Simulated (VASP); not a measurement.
Wanted: the native input for a VASP 6.6.1 run.

| Property | Result |
| --- | --- |
| Task | single point |
| Functional | PBE |
| Potentials or basis | VASP PAW PBE potentials, release 64 (Mn_pv, As) |
| Cutoff | 500 eV |
| k mesh | 6 × 6 × 4 |
| Occupations | gaussian, width 0.1 eV |
| Spin | collinear spin, antiferromagnetic start |
| Starting moments | [3.5, -3.5, 0.0, 0.0] μB |
| Dipole correction | no |
| Further INCAR settings | ALGO = Normal; EDIFF = 1e-06; NBANDS = 30 |

The structure of MnAs lies in POSCAR:

```
MnAs
1.0
    3.7100000000      0.0000000000      0.0000000000
   -1.8550000000      3.2129542480      0.0000000000
    0.0000000000      0.0000000000      5.6910000000
Mn As
2 2
Direct
    0.0000000000      0.0000000000      0.0000000000
    0.0000000000      0.0000000000      0.5000000000
    0.3333333330      0.6666666670      0.2500000000
    0.6666666670      0.3333333330      0.7500000000
```

The input as run:

INCAR

```
PREC = Accurate ; ENCUT = 500
EDIFF = 1E-6 ; ISMEAR = 0
SIGMA = 0.1 ; LREAL = F
LASPH = T ; NELM = 200
ALGO = Normal ; ISIF = 2
LWAVE = F ; LCHARG = F
ISPIN = 2 ; MAGMOM = 3.5 -3.5 0 0
LORBIT = 11 ; LMAXMIX = 4
GGA = PE ; NBANDS = 30
GGA_COMPAT = F
```

KPOINTS

```
regular mesh
0
Gamma
  6 6 4
```

Potentials or basis: VASP PAW PBE potentials, release 64 (Mn_pv, As).

Command:

```sh
$ cat potpaw_PBE.64/Mn_pv/POTCAR potpaw_PBE.64/As/POTCAR > POTCAR
$ mpirun -np 1 vasp_std > vasp.out
```

It gave:

```
Pressure                                              : -5.4 GPa
Band gap on the k mesh                                : zero (filled and empty bands overlap)
Net moment                                            : 0.00 μB per cell
Site moments                                          : Mn +3.05, -3.05; As +0.00 μB
Valence electrons inside the program's atomic spheres : Mn 11.58; As 2.78
```

Caveat: the cell stands under tension; the antiferromagnetic order is the one typed at the start, and another may lie lower.

Run time: 2.5 min on 1 thread of Intel Xeon 8481C (shared host), peak memory 0.23 GiB.
